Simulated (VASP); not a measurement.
A run of VASP 6.6.1 is set up as follows.

INCAR

```
SYSTEM = HfN
PREC = Accurate ; ENCUT = 600
EDIFF = 1E-6 ; ISMEAR = 0
SIGMA = 0.05 ; LREAL = .FALSE.
LASPH = .TRUE. ; NELM = 120
ALGO = Normal ; ISIF = 2
LWAVE = .FALSE. ; LCHARG = .FALSE.
GGA = PS ; NBANDS = 14
GGA_COMPAT = .FALSE.
```

The input KPOINTS:

```
regular mesh
0
G
  12 12 12
  0 0 0
```

The input POSCAR:

```
HfN
1.0
    0.0000000000      2.4804826137      2.4804826137
    2.4804826137      0.0000000000      2.4804826137
    2.4804826137      2.4804826137      0.0000000000
Hf N
1 1
Direct
    0.0000000000      0.0000000000      0.0000000000
    0.2500000000      0.2500000000      0.2500000000
```

Potentials or basis: VASP PAW PBE potentials, release 64 (Hf_pv, N).

The run is started by

```console
$ cat potpaw_PBE.64/Hf_pv/POTCAR potpaw_PBE.64/N/POTCAR > POTCAR
$ mpirun -np 1 vasp_std > vasp.out
```

Task: Estimate the band gap on the k mesh.

Result: Zero (an odd number of electrons rules out a gap without spin polarisation).

Task: Predict the pressure.

Result: -11.4 GPa.

Caveat: the cell stands under tension; the PAW data sets were made with another functional, which shifts forces and pressure a little; spin-orbit coupling is left out, which moves the levels of the heavy elements; an odd number of electrons without spin polarisation forces a metal; a magnetic or distorted state may lie lower.

The PBEsol single point behind this (2 atoms in its input) took 28 s (wall time) on one MPI rank of Intel Xeon (Emerald Rapids). The host was shared with other jobs, which can slow a run.
